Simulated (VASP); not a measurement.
KBr:

```
CELL_PARAMETERS angstrom
4.05298 0.00000 0.00000
-2.02649 3.50999 0.00000
0.00000 0.00000 5.83779
ATOMIC_POSITIONS crystal
K 0.00000 0.00000 0.50000
Br 0.00000 0.00000 0.00000
```

The cell was generated, and may not be a known phase.

| Item | Value |
| --- | --- |
| Program | VASP 6.6.1 |
| Task | relaxation of cell and atoms |
| Functional | PBE |
| Potentials or basis | VASP PAW PBE potentials, release 64 (K_sv, Br) |
| Cutoff | 500 eV |
| k mesh | 4 × 4 × 3 |
| Occupations | gaussian, width 0.15 eV |
| Spin | no spin polarisation |

At the start: pressure 2.2 GPa; volume 41.52 Å³/atom.

Problem. How do energy, volume and symmetry change on relaxing?

Solution. Over 14 steps the energy falls by 299.2 meV/atom and the volume is 100.79 Å³/atom (+142.7 %); space group P6/mmm (No. 191, to 0.1 Å) before and after.

Step by step:
```tsv
step	energy change (eV)	largest force (eV/Å)	pressure (GPa)	volume (Å³)
1	0.0000	0.0000	2.20	83.05
2	-0.1456	0.0000	2.00	90.02
3	-0.3346	0.0000	2.04	109.23
4	-0.2489	0.0000	2.69	151.37
5	-0.3520	0.0000	2.30	128.53
6	-0.4225	0.0000	1.75	136.22
7	-0.5532	0.0000	0.61	161.05
8	-0.5568	0.0000	-0.48	219.15
9	-0.5918	0.0000	-0.05	188.98
10	-0.5918	0.0000	-0.07	190.34
11	-0.5938	0.0000	-0.07	192.88
12	-0.5973	0.0000	-0.08	200.59
13	-0.5976	0.0000	-0.08	203.46
14	-0.5983	0.0000	-0.03	201.57
```

Final structure:
```
CELL_PARAMETERS angstrom
6.22005 0.00000 0.00000
-3.11003 5.38672 0.00000
0.00000 0.00000 6.01601
ATOMIC_POSITIONS crystal
K 0.00000 0.00000 0.50000
Br 0.00000 0.00000 0.00000
```

Caveat: the k points lie up to 0.35 Å⁻¹ apart in the final cell; the volume moved by over 15 % at a fixed basis, so the end points are rough.

Cost: the PBE cell relaxation behind this (2 atoms in its input) took 3.3 min of wall time on one MPI rank of Intel Xeon 6975P-C (Granite Rapids). Launch command: `mpirun -np 1 vasp_std > vasp.out`. The host was shared with other jobs.
